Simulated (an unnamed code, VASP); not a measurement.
# One calculation of In2Se3, two programs

```
CELL_PARAMETERS angstrom
3.94602 0.00000 0.00000
-1.97301 3.41736 0.00000
0.00000 0.00000 9.57602
ATOMIC_POSITIONS crystal
In 0.33333 0.66667 0.80703
In 0.66667 0.33333 0.19297
Se 0.00000 0.00000 0.00000
Se 0.33333 0.66667 0.33289
Se 0.66667 0.33333 0.66711
```

Alike in both runs: task single point; functional r2SCAN; k mesh 12 × 12 × 4; occupations gaussian, width 0.1 eV; no spin polarisation.

|  | VASP | unnamed code |
| --- | --- | --- |
| version | VASP 6.6.1 | unnamed code |
| potentials or method | VASP PAW PBE potentials, release 64 (In_d, Se) | scalar-relativistic, plane waves, PAW |
| plane-wave cutoff (eV) | 550 | 500 |
| valence electrons in the cell | 44 | 74 |

|  | VASP | unnamed code | unnamed code less VASP |
| --- | --- | --- | --- |
| gap on the k mesh at the Fermi level (eV) | 0.31 | 0.33 | +0.015 |
| least direct gap on the mesh (eV) | 0.83 | 0.84 | +0.013 |
| pressure (GPa) | 1.2 | 1.2 | -0.09 |
| traceless stress, the component that is largest in VASP (GPa) | -0.10 | -0.08 | +0.017 |
| rms of the force components (eV/Å) | 0.051 | 0.047 | -0.0036 |

VASP's potentials were made for PBE, not for r2SCAN. Atom by atom the forces differ by 0.005 eV/Å (rms over components). VASP's potentials hold 44 valence electrons a cell and the unnamed code's 74, so a difference there can come from the potentials and not from the codes.

Run times:

- unnamed code: 14 s of wall time on 4 threads of an Intel Xeon Platinum 8259CL (Skylake/Cascade Lake), started by `dft run input.yaml --threads 4 --pin off --max-ram 10240MiB --backend cpu --events-out ev --progress --plain --runs-dir out`.

Each run was timed once on a host shared with other jobs, which can slow it. A run may also have computed things that aren't shown. The unnamed code was a development build.
